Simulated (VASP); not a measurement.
Runs of VASP 6.6.1 on PtSe2. The structure is that of space group P-3m1 (No. 164), or close to it. The cells are those of the table. 

```csv
level,cell,k mesh,smearing,grid for exact exchange (PRECFOCK),screening parameter,gap on the mesh (eV),largest force (eV/Å)
PBE,"a = 3.740, b = 3.740, c = 30.062 Å, angles 90.0, 90.0, 120.0°, 3 atoms",12 × 12 × 1,fermi-dirac 0.02 eV,-,-,1.41,0.16
PBE,"a = 3.592, b = 3.592, c = 30.062 Å, angles 90.0, 90.0, 120.0°, 3 atoms",12 × 12 × 1,fermi-dirac 0.02 eV,-,-,1.17,0.23
PBE,"a = 3.777, b = 3.777, c = 30.062 Å, angles 90.0, 90.0, 120.0°, 3 atoms",12 × 12 × 1,fermi-dirac 0.02 eV,-,-,1.35,0.14
HSE06,"a = 3.777, b = 3.777, c = 30.062 Å, angles 90.0, 90.0, 120.0°, 3 atoms",6 × 6 × 1,gaussian 0.01 eV,Normal,0.2079 1/Å,(b),(a)
r2SCAN,"a = 3.555, b = 3.555, c = 30.062 Å, angles 90.0, 90.0, 120.0°, 3 atoms",12 × 12 × 1,gaussian 0.01 eV,-,-,1.24,(c)
PBE,"a = 3.555, b = 3.555, c = 30.062 Å, angles 90.0, 90.0, 120.0°, 3 atoms",12 × 12 × 1,fermi-dirac 0.02 eV,-,-,1.05,0.25
HSE06,"a = 3.629, b = 3.629, c = 30.062 Å, angles 90.0, 90.0, 120.0°, 3 atoms",6 × 6 × 1,gaussian 0.01 eV,Normal,0.2079 1/Å,2.10,0.29
PBE,"a = 3.851, b = 3.851, c = 30.062 Å, angles 90.0, 90.0, 120.0°, 3 atoms",12 × 12 × 1,fermi-dirac 0.02 eV,-,-,1.18,0.11
```

Alike in all rows: task single point; potentials or basis VASP PAW PBE potentials, release 64 (Pt, Se); no spin polarisation; cutoff (eV) 520.

Problem. Fill in the values left out.

Solution. (a) 0.28; (b) 2.27; (c) 0.02.

Caveats: spin-orbit coupling is left out, which moves the levels of the heavy elements; the PAW data sets were made with another functional, which shifts forces and pressure a little (some runs).

A k mesh can miss the band edges, and the runs leave out spin-orbit coupling on Pt, Se.

Wall time of the runs with 3 atoms in the input: PBE single point (4 runs), 1.9 to 2.3 min each on one MPI rank of AMD EPYC 9R45 (Zen 5); r2SCAN single point, 7.6 min on one MPI rank of AMD EPYC 9R45 (Zen 5); HSE06 single point (2 runs), 27 to 41 min each on one MPI rank of Intel Xeon Platinum 8259CL (Skylake/Cascade Lake). Launch command: `mpirun -np 1 vasp_std > vasp.out`. The times give a sense of scale, and aren't a controlled comparison. The hosts were shared with other jobs.
